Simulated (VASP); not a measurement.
# Tl2SbBr2Cl in VASP: single point with PBE

Aim: the single point of Tl2SbBr2Cl with PBE.

All numbers are computed with VASP 6.6.1; they aren't measurements. Logs are shortened: lines on timing, memory, paths and dates and some standing lists are left out, and cuts for length are marked.

### Step 1. The cell of the first run

The cell holds a slab with vacuum, 6 atoms: a = 3.726 Å, b = 3.726 Å, c = 25.208 Å, α = 90.00°, β = 90.00°, γ = 120.00°.

The cell was generated, and may not be a known phase.

### Step 2. Single point, PBE

Contents of INCAR:

```
SYSTEM = Tl2SbBr2Cl
PREC = Accurate
ENCUT = 500
EDIFF = 1E-6
ISMEAR = 0
SIGMA = 0.15
LREAL = .False.
LASPH = .True.
NELM = 120
ALGO = Normal
ISIF = 2
LWAVE = .False.
LCHARG = .False.
GGA = PE
NBANDS = 35
GGA_COMPAT = .False.
```

Contents of KPOINTS:

```
regular mesh
0
Gamma
  4 4 1
  0 0 0
```

Contents of POSCAR:

```
Tl2SbBr2Cl
1.0
    3.7256079571      0.0000000000      0.0000000000
   -1.8628039785      3.2264711354      0.0000000000
    0.0000000000      0.0000000000     25.2084726613
Tl Sb Br Cl
2 1 2 1
Direct
    0.6666666667      0.3333333333      0.5483940258
    0.6666666667      0.3333333333      0.3425043713
    0.0000000000      0.0000000000      0.4501805484
    0.0000000000      0.0000000000      0.0583555024
    0.0000000000      0.0000000000      0.2632419595
    0.6666666667      0.3333333333      0.1429286126
```

Potentials or basis: VASP PAW PBE potentials, release 64 (Tl_d, Sb, Br, Cl).

The run is started by

```bash
cat potpaw_PBE.64/Tl_d/POTCAR potpaw_PBE.64/Sb/POTCAR potpaw_PBE.64/Br/POTCAR potpaw_PBE.64/Cl/POTCAR > POTCAR
mpirun -np 1 vasp_std > vasp.out
```

OUTCAR:

```text
SYSTEM = Tl2SbBr2Cl
   PREC = Accurate
   ENCUT = 500
   EDIFF = 1E-6
   ISMEAR = 0
   LREAL = .False.
   LASPH = .True.
   NELM = 120
   ISIF = 2
   GGA = PE

 ion  position               nearest neighbor table
   1  0.667  0.333  0.548-   3 3.28   3 3.28   3 3.28
   2  0.667  0.333  0.343-   5 2.94   5 2.94   5 2.94   3 3.46   3 3.46   3 3.46
   3  0.000  0.000  0.450-   1 3.28   1 3.28   1 3.28   2 3.46   2 3.46   2 3.46
   4  0.000  0.000  0.058-
   5  0.000  0.000  0.263-   2 2.94   2 2.94   2 2.94
   6  0.667  0.333  0.143-

  LATTYP: Found a hexagonal cell.
 ALAT       =     3.7256079571
 C/A-ratio  =     6.7662708883

  Lattice vectors:

 A1 = (   3.7256079571,   0.0000000000,   0.0000000000)
 A2 = (  -1.8628039785,   3.2264711354,   0.0000000000)
 A3 = (   0.0000000000,   0.0000000000,  25.2084726613)

Analysis of symmetry for initial positions (statically):
=====================================================================
 Subroutine PRICEL returns:
 Original cell was already a primitive cell.

 Routine SETGRP: Setting up the symmetry group for a
 hexagonal supercell.

 Subroutine GETGRP returns: Found  6 space group operations
 (whereof  6 operations were pure point group operations)
 out of a pool of 24 trial point group operations.

The static configuration has the point symmetry C_3v.

Analysis of symmetry for dynamics (positions and initial velocities):
=====================================================================
 Subroutine PRICEL returns:
 Original cell was already a primitive cell.

 Routine SETGRP: Setting up the symmetry group for a
 hexagonal supercell.

 Subroutine GETGRP returns: Found  6 space group operations
 (whereof  6 operations were pure point group operations)
 out of a pool of 24 trial point group operations.

The dynamic configuration has the point symmetry C_3v.

 Subroutine INISYM returns: Found  6 space group operations
 (whereof  6 operations are pure point group operations),
 and found     1 'primitive' translations

----------------------------------------------------------------------------------------

                                     Primitive cell

  volume of cell :     303.0201

  direct lattice vectors                    reciprocal lattice vectors
     3.725607957  0.000000000  0.000000000     0.268412568  0.154968069  0.000000000
    -1.862803978  3.226471135  0.000000000     0.000000000  0.309936137  0.000000000
[... 75 lines left out ...]
   NSW    =      0    number of steps for IOM
   IBRION =     -1    ionic relax: 0-MD 1-quasi-New 2-CG
   NFREE  =      0    steps in history (QN), initial steepest desc. (CG)
   ISIF   =      2    stress and relaxation
   ISYM   =      2    0-nonsym 1-usesym 2-fastsym
   POTIM  = 0.5000    time-step for ionic-motion
   TEBEG  =    0.0;   TEEND  =   0.0 temperature during run
   PSTRESS=    0.0 pullay stress
   NELECT =      52.0000    total number of electrons
   NUPDOWN=      -1.0000    fix difference up-down
   EMIN   =  10.00;   EMAX   =-10.00  energy-range for DOS
   EFERMI =   0.00;   METHOD = LEGACY
   ISMEAR =     0;   SIGMA  =   0.15  broadening in eV -4-tet -1-fermi 0-gaus
   EFERMI_NEDOS =   21; number of points for ismear=-14 and -15
   IALGO  =     38    algorithm
   IMIX   =      4    mixing-type and parameters
     AMIX     =   0.40;   BMIX     =  1.00
     AMIX_MAG =   1.60;   BMIX_MAG =  1.00
  volume/ion in A,a.u.               =      50.50       340.81
  Fermi-wavevector in a.u.,A,eV,Ry     =   0.909743  1.719165 11.260625  0.827633
  Thomas-Fermi vector in A             =   2.033824
   LORBIT       =      0    0 simple, 1 ext, 2 COOP (PROOUT), +10 PAW based schemes
   GGA     = PE    functional components
   LHFCALC =     F    Hartree Fock is set to
   AEXX    =    0.0000 exact exchange contribution
   IVDW    =     0    specifies the selected vdW correction
   LEPSILON=     F    determine dielectric tensor
   LRPA    =     F    only Hartree local field effects (RPA)
 non-spin polarized calculation
 Gauss-broadening in eV      SIGMA  =   0.15
  energy-cutoff  :      500.00
  volume of cell :      303.02
 maximum number of plane-waves:      7718
 NGX is ok and might be reduce to    28

 number of electron      52.0000005 magnetization

 Free energy of the ion-electron system (eV)
  ---------------------------------------------------
  ext. energy  EPLUGINS =         0.00000000
  ---------------------------------------------------
  free energy    TOTEN  =       -12.68996338 eV

  energy without entropy =      -12.57293257  energy(sigma->0) =      -12.63144797

 E-fermi :  -0.2590     XC(G=0):  -5.9029

 val. band max:       -0.2731524483   @ k =   0.0000   0.0000   0.0000
 cond. band min:      -0.2280566014   @ k =   0.2500   0.2500   0.0000
 fundamental gap:      0.0450958468
 Fermi energy:        -0.2589781709

 k-point     1 :       0.0000    0.0000    0.0000
  band No.  band energies     occupation
      1     -15.0534      2.00000
      2     -14.6371      2.00000
      3     -13.3701      2.00000
      4     -11.5825      2.00000
      5     -11.5560      2.00000
      6     -11.5560      2.00000
[... 141 lines left out ...]
     34       5.3973      0.00000
     35       6.8139      0.00000

------------------------ aborting loop because EDIFF is reached ----------------------------------------

  FORCE on cell =-STRESS in cart. coord.  units (eV):
  Direction    XX          YY          ZZ          XY          YZ          ZX
  --------------------------------------------------------------------------------------
  -------------------------------------------------------------------------------------
  Total       -0.1870305     -0.1870305     -0.4869874     -0.0000000      0.0000000     -0.0000000
  in kB       -0.9888979     -0.9888979     -2.5748791     -0.0000000      0.0000000     -0.0000000
  external PRESSURE =      -1.5175583 kB  Pullay stress =       0.0000000 kB

 VOLUME and BASIS-vectors are now :
 -----------------------------------------------------------------------------
  energy-cutoff  :      500.00
  volume of cell :      303.02
      direct lattice vectors                 reciprocal lattice vectors
     3.725607957  0.000000000  0.000000000     0.268412568  0.154968069  0.000000000
    -1.862803978  3.226471135  0.000000000     0.000000000  0.309936137  0.000000000
     0.000000000  0.000000000 25.208472661     0.000000000  0.000000000  0.039669202

 POSITION                                       TOTAL-FORCE (eV/Angst)
 -----------------------------------------------------------------------------------
      1.86280      1.07549     13.82418         0.000000      0.000000     -0.016584
      1.86280      1.07549      8.63401         0.000000      0.000000     -0.014458
      0.00000      0.00000     11.34836         0.000000      0.000000     -0.029595
      0.00000      0.00000      1.47105         0.000000      0.000000      0.040055
      0.00000      0.00000      6.63593         0.000000      0.000000      0.057449
      1.86280      1.07549      3.60301        -0.000000      0.000000     -0.036867
 -----------------------------------------------------------------------------------
    total drift:                               -0.000000     -0.000000      0.001179

  FREE ENERGIE OF THE ION-ELECTRON SYSTEM (eV)
  ---------------------------------------------------
  free  energy   TOTEN  =       -12.6899633753 eV

  energy  without entropy=      -12.5729325675  energy(sigma->0) =      -12.63144797
```

OSZICAR:

```text
N       E                     dE             d eps       ncg     rms          rms(c)
DAV:   1     0.343139128935E+03    0.34314E+03   -0.21447E+04   280   0.117E+03
DAV:   2     0.203181467076E+02   -0.32282E+03   -0.31017E+03   335   0.248E+02
DAV:   3    -0.137230403385E+02   -0.34041E+02   -0.32124E+02   325   0.694E+01
[... 21 lines left out ...]
DAV:  25    -0.126899395040E+02   -0.25173E-05   -0.21599E-05   237   0.919E-03    0.720E-03
DAV:  26    -0.126899476456E+02   -0.81416E-05   -0.10622E-06   215   0.320E-03    0.457E-03
DAV:  27    -0.126899567200E+02   -0.90744E-05   -0.13152E-06   218   0.312E-03    0.319E-03
DAV:  28    -0.126899627128E+02   -0.59929E-05   -0.13100E-06   215   0.274E-03    0.359E-03
DAV:  29    -0.126899633753E+02   -0.66242E-06   -0.13547E-07   213   0.110E-03
   1 F= -.12689963E+02 E0= -.12631448E+02  d E =-.117031E+00
```

Wall time 2.2 min (1 thread of Intel Xeon 8481C, shared host); peak memory 0.41 GiB.

Results:

```
Free energy            : -12.6900 eV
Largest force          : 0.057 eV/Å
Band gap on the k mesh : zero (bands 26 and 27 overlap by 0.45 eV)
```

Forces in eV/Å, atoms in the order of the input:
```
Tl   0.000  0.000 -0.017
Tl   0.000  0.000 -0.014
Sb   0.000  0.000 -0.030
Br   0.000  0.000  0.040
Br   0.000  0.000  0.057
Cl   0.000  0.000 -0.037
```

Caveat: the k points lie up to 0.49 Å⁻¹ apart; there is no dipole correction, which matters where the two faces differ; spin-orbit coupling is left out, which moves the levels of the heavy elements.

The gap in the log of VASP goes by the Fermi energy; the results here count the filled bands.